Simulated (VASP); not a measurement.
# C (Fd-3m) in VASP: single point with LDA

Aim: the single point of C with LDA.

Everything below comes from runs of VASP 6.6.1. Logs are shortened: lines on timing, memory, paths and dates and some standing lists are left out, and cuts for length are marked.

## (1) The cell of the first run

It takes space group Fd-3m (No. 227, cubic). The conventional cell has a = 3.531 Å, b = 3.531 Å, c = 3.531 Å, α = 90.00°, β = 90.00°, γ = 90.00°. Within 2.0 Å of C (site symmetry -43m) lie 4 C at 1.53 Å.

## (2) Single point, LDA

File INCAR:

```
ALGO = Normal
EDIFF = 1E-6
ENCUT = 600
GGA_COMPAT = False
ISIF = 2
ISMEAR = 0
LASPH = True
LCHARG = False
LREAL = False
LWAVE = False
NBANDS = 11
NELM = 120
PREC = Accurate
SIGMA = 0.1
```

File KPOINTS:

```
k-points
0
Gamma
  10 10 10
```

File POSCAR:

```
C
1.0
    0.0000000000      1.7657489861      1.7657489861
    1.7657489861      0.0000000000      1.7657489861
    1.7657489861      1.7657489861      0.0000000000
C
2
Direct
    0.5000000000      0.5000000000      0.5000000000
    0.7500000000      0.7500000000      0.7500000000
```

Potentials or basis: VASP PAW LDA potentials, release 64 (C).

Launch:

```bash
> cat potpaw_LDA.64/C/POTCAR > POTCAR
> mpirun -np 1 vasp_std > vasp.out
```

OUTCAR:

```text
EDIFF = 1E-6
   ENCUT = 600
   ISIF = 2
   ISMEAR = 0
   LASPH = True
   LREAL = False
   NELM = 120
   PREC = Accurate

 ion  position               nearest neighbor table
   1  0.500  0.500  0.500-   2 1.53   2 1.53   2 1.53   2 1.53
   2  0.750  0.750  0.750-   1 1.53   1 1.53   1 1.53   1 1.53

  LATTYP: Found a face centered cubic cell.
 ALAT       =     3.5314979722

  Lattice vectors:

 A1 = (   0.0000000000,   1.7657489861,   1.7657489861)
 A2 = (   1.7657489861,   0.0000000000,   1.7657489861)
 A3 = (   1.7657489861,   1.7657489861,   0.0000000000)

Analysis of symmetry for initial positions (statically):
=====================================================================
 Subroutine PRICEL returns:
 Original cell was already a primitive cell.

 Routine SETGRP: Setting up the symmetry group for a
 face centered cubic supercell.

 Subroutine GETGRP returns: Found 48 space group operations
 (whereof 24 operations were pure point group operations)
 out of a pool of 48 trial point group operations.

The static configuration has the point symmetry T_d .
 The point group associated with its full space group is O_h .

Analysis of symmetry for dynamics (positions and initial velocities):
=====================================================================
 Subroutine PRICEL returns:
 Original cell was already a primitive cell.

 Routine SETGRP: Setting up the symmetry group for a
 face centered cubic supercell.

 Subroutine GETGRP returns: Found 48 space group operations
 (whereof 24 operations were pure point group operations)
 out of a pool of 48 trial point group operations.

The dynamic configuration has the point symmetry T_d .
 The point group associated with its full space group is O_h .

 Subroutine INISYM returns: Found 48 space group operations
 (whereof 24 operations are pure point group operations),
 and found     1 'primitive' translations

----------------------------------------------------------------------------------------

                                     Primitive cell

  volume of cell :      11.0107

  direct lattice vectors                    reciprocal lattice vectors
     0.000000000  1.765748986  1.765748986    -0.283165956  0.283165956  0.283165956
     1.765748986  0.000000000  1.765748986     0.283165956 -0.283165956  0.283165956
     1.765748986  1.765748986  0.000000000     0.283165956  0.283165956 -0.283165956

  length of vectors
     2.497146164  2.497146164  2.497146164     0.490457823  0.490457823  0.490457823
[... 89 lines left out ...]
   POTIM  = 0.5000    time-step for ionic-motion
   TEBEG  =    0.0;   TEEND  =   0.0 temperature during run
   PSTRESS=    0.0 pullay stress
   NELECT =       8.0000    total number of electrons
   NUPDOWN=      -1.0000    fix difference up-down
   EMIN   =  10.00;   EMAX   =-10.00  energy-range for DOS
   EFERMI =   0.00;   METHOD = LEGACY
   ISMEAR =     0;   SIGMA  =   0.10  broadening in eV -4-tet -1-fermi 0-gaus
   EFERMI_NEDOS =   21; number of points for ismear=-14 and -15
   IALGO  =     38    algorithm
   IMIX   =      4    mixing-type and parameters
     AMIX     =   0.40;   BMIX     =  1.00
     AMIX_MAG =   1.60;   BMIX_MAG =  1.00
  volume/ion in A,a.u.               =       5.51        37.15
  Fermi-wavevector in a.u.,A,eV,Ry     =   1.471745  2.781195 29.470667  2.166033
  Thomas-Fermi vector in A             =   2.586844
   LORBIT       =      0    0 simple, 1 ext, 2 COOP (PROOUT), +10 PAW based schemes
   GGA     = CA    functional components
   LHFCALC =     F    Hartree Fock is set to
   AEXX    =    0.0000 exact exchange contribution
   IVDW    =     0    specifies the selected vdW correction
   LEPSILON=     F    determine dielectric tensor
   LRPA    =     F    only Hartree local field effects (RPA)
 non-spin polarized calculation
 Gauss-broadening in eV      SIGMA  =   0.10
  energy-cutoff  :      600.00
  volume of cell :       11.01
 maximum number of plane-waves:       377
   NGX =  9   NGY =  9   NGZ =  9

 number of electron       7.9999998 magnetization

 Free energy of the ion-electron system (eV)
  ---------------------------------------------------
  ext. energy  EPLUGINS =         0.00000000
  ---------------------------------------------------
  free energy    TOTEN  =       -20.25193690 eV

  energy without entropy =      -20.25193690  energy(sigma->0) =      -20.25193690

 E-fermi :  10.7481     XC(G=0): -13.6442

 val. band max:       10.1627061244   @ k =   0.0000   0.0000   0.0000
 cond. band min:      14.3671204217   @ k =   0.4000   0.4000   0.0000
 fundamental gap:      4.2044142974
 Fermi energy:        10.7481272429

 k-point     1 :       0.0000    0.0000    0.0000
  band No.  band energies     occupation
      1     -11.5561      2.00000
      2      10.1627      2.00000
      3      10.1627      2.00000
      4      10.1627      2.00000
      5      15.7895      0.00000
      6      15.7895      0.00000
      7      15.7895      0.00000
      8      24.4051      0.00000
      9      29.5624      0.00000
     10      37.1299      0.00000
     11      37.1299      0.00000
[... 309 lines left out ...]
 k-point    24 :       0.4000    0.3000    0.0000
  band No.  band energies     occupation
      1      -6.8716      2.00000
      2       2.1350      2.00000
      3       4.0232      2.00000
      4       4.6562      2.00000
      5      15.0032      0.00000
      6      18.2118      0.00000
      7      24.4558      0.00000
      8      24.5634      0.00000
      9      32.3190      0.00000
     10      33.1536      0.00000
     11      41.3079      0.00000

 [... further k-points ...]

------------------------ aborting loop because EDIFF is reached ----------------------------------------

  FORCE on cell =-STRESS in cart. coord.  units (eV):
  Direction    XX          YY          ZZ          XY          YZ          ZX
  --------------------------------------------------------------------------------------
  -------------------------------------------------------------------------------------
  Total        0.0640201      0.0640201      0.0640201      0.0000000      0.0000000      0.0000000
  in kB        9.3155824      9.3155824      9.3155824      0.0000000      0.0000000      0.0000000
  external PRESSURE =       9.3155824 kB  Pullay stress =       0.0000000 kB

 VOLUME and BASIS-vectors are now :
 -----------------------------------------------------------------------------
  energy-cutoff  :      600.00
  volume of cell :       11.01
      direct lattice vectors                 reciprocal lattice vectors
     0.000000000  1.765748986  1.765748986    -0.283165956  0.283165956  0.283165956
     1.765748986  0.000000000  1.765748986     0.283165956 -0.283165956  0.283165956
     1.765748986  1.765748986  0.000000000     0.283165956  0.283165956 -0.283165956

 POSITION                                       TOTAL-FORCE (eV/Angst)
 -----------------------------------------------------------------------------------
      1.76575      1.76575      1.76575         0.000000      0.000000      0.000000
      2.64862      2.64862      2.64862        -0.000000     -0.000000     -0.000000
 -----------------------------------------------------------------------------------
    total drift:                                0.000000     -0.000000      0.000000

  FREE ENERGIE OF THE ION-ELECTRON SYSTEM (eV)
  ---------------------------------------------------
  free  energy   TOTEN  =       -20.2519369015 eV

  energy  without entropy=      -20.2519369015  energy(sigma->0) =      -20.25193690
```

OSZICAR:

```text
N       E                     dE             d eps       ncg     rms          rms(c)
DAV:   1     0.157947843425E+01    0.15795E+01   -0.51162E+03  1042   0.784E+02
DAV:   2    -0.206359280552E+02   -0.22215E+02   -0.21218E+02  1347   0.137E+02
DAV:   3    -0.211183281809E+02   -0.48240E+00   -0.47981E+00  1223   0.154E+01
DAV:   4    -0.211192987396E+02   -0.97056E-03   -0.97052E-03  1102   0.848E-01
DAV:   5    -0.211192999277E+02   -0.11881E-05   -0.11882E-05  1193   0.292E-02    0.589E+00
DAV:   6    -0.204758579489E+02    0.64344E+00   -0.34419E-01  1067   0.409E+00    0.341E+00
DAV:   7    -0.202520568768E+02    0.22380E+00   -0.40796E-01  1118   0.446E+00    0.749E-01
DAV:   8    -0.202519517327E+02    0.10514E-03   -0.99419E-03  1082   0.830E-01    0.294E-02
DAV:   9    -0.202519354020E+02    0.16331E-04   -0.38325E-05  1172   0.487E-02    0.208E-02
DAV:  10    -0.202519369792E+02   -0.15772E-05   -0.22465E-06  1116   0.125E-02    0.495E-03
DAV:  11    -0.202519369015E+02    0.77605E-07   -0.90907E-08   564   0.231E-03
   1 F= -.20251937E+02 E0= -.20251937E+02  d E =-.221040E-18
```

stdout:

```text
POSCAR found type information on POSCAR C
 POSCAR found :  1 types and       2 ions
 scaLAPACK will be used
 LDA part: xc-table for (Slater(with rela. corr.)+CA(PZ))
 , standard interpolation
 POSCAR, INCAR and KPOINTS ok, starting setup
 FFT: planning ... GRIDC
 FFT: planning ... GRID_SOFT
 FFT: planning ... GRID
 WAVECAR not read
 entering main loop
```

Run time: 5.7 s. Hardware: 1 thread of Intel Xeon 8481C, shared host; peak memory 0.11 GiB.

Results:

| Quantity | Value |
| --- | --- |
| Free energy | -20.2519 eV |
| Pressure | 0.9 GPa |
| Band gap on the k mesh | 4.20 eV (least direct gap 5.63 eV) |

A k mesh can miss the band edges.
